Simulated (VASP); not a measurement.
Set up this calculation in VASP 6.6.1, as the native input.

```
Task                   : relaxation of shape and atoms at fixed volume
Functional             : PBE
Potentials or basis    : VASP PAW PBE potentials, release 64 (Cd, S)
Cutoff                 : 600 eV
k mesh                 : 8 × 8 × 4
Occupations            : gaussian, width 0.05 eV
Spin                   : no spin polarisation
Dipole correction      : no
Further INCAR settings : ALGO = Normal; EDIFF = 1e-06; IBRION = 2; EDIFFG = -0.01; NSW = 60; ISIF = 4
```

The structure of CdS lies in POSCAR:

```
CdS
1.0
    4.1500000000      0.0000000000      0.0000000000
   -2.0750000000      3.5940054257      0.0000000000
    0.0000000000      0.0000000000      6.7370000000
Cd S
2 2
Direct
    0.3333333333      0.6666666667      0.0000000000
    0.6666666667      0.3333333333      0.5000000000
    0.3333333333      0.6666666667      0.3750000000
    0.6666666667      0.3333333333      0.8750000000
```

One way to write it, as run:

INCAR

```
SYSTEM = CdS
ALGO = Normal ; EDIFF = 1E-6
EDIFFG = -0.01 ; ENCUT = 600
GGA = PE ; IBRION = 2
ISIF = 4 ; ISMEAR = 0
LASPH = .TRUE. ; LCHARG = .FALSE.
LREAL = .FALSE. ; LWAVE = .FALSE.
NELM = 80 ; NSW = 60
PREC = Accurate ; SIGMA = 0.05
```

KPOINTS

```
k-points
0
G
  8 8 4
  0 0 0
```

Potentials or basis: VASP PAW PBE potentials, release 64 (Cd, S).

The run is started by

```sh
$ cat potpaw_PBE.64/Cd/POTCAR potpaw_PBE.64/S/POTCAR > POTCAR
$ mpirun -np 1 vasp_std > vasp.out
```

It gave:

```
Energy gained by relaxing    : 0.2 meV/atom
Ionic steps                  : 3
Pressure after relaxing      : 2.4 GPa
Largest force after relaxing : 0.005 eV/Å
Band gap on the k mesh       : 1.20 eV
```

Wall time 74 s on 1 thread of Intel(R) Xeon(R) 6975P-C (Granite Rapids) (shared host), peak memory 0.29 GiB.
